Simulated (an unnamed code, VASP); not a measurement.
Ge in VASP and in the unnamed code

```xyz
2
Lattice="-2.6131 2.6131 1.3555 2.6131 -2.6131 1.3555 2.6131 2.6131 -1.3555" Properties=species:S:1:pos:R:3 pbc="T T T"
Ge    2.6131    0.0000    0.6777
Ge    0.0000    0.0000    1.3555
```

Change from the starting cell: strain +0.015 along x and y, -0.030 along z, atoms carried along.

Alike in both runs: task single point; functional PBEsol; k mesh 20 × 20 × 20; occupations gaussian, width 0.15 eV; no spin polarisation.

|  | VASP | unnamed code |
| --- | --- | --- |
| version | VASP 6.6.1 | unnamed code |
| potentials or method | VASP PAW PBE potentials, release 64 (Ge_d) | scalar-relativistic, plane waves, PAW |
| plane-wave cutoff (eV) | 520 | 420 |
| valence electrons in the cell | 28 | 28 |

|  | VASP | unnamed code | unnamed code less VASP |
| --- | --- | --- | --- |
| gap on the k mesh at the Fermi level (eV) | none | none | - |
| pressure (GPa) | -0.5 | -0.5 | +0.03 |
| traceless stress, the component that is largest in VASP (GPa) | 3.32 | 3.30 | -0.020 |

VASP's potentials were made for PBE, not for PBEsol. A gap of «none» marks a metal or a gap that the smearing closes.

Cost of the runs:

- unnamed code: 7.4 s of wall time on 1 thread of an AMD EPYC 9R45 (Zen 5), started by `dft run input.yaml --threads 1 --pin off --max-ram 2560MiB --backend cpu --events-out ev --progress --plain --runs-dir out`.

Each run was timed once on a host shared with other jobs, which can slow it. A run may also have computed things that aren't shown. The unnamed code was a development build. These times show the scale of the cost.
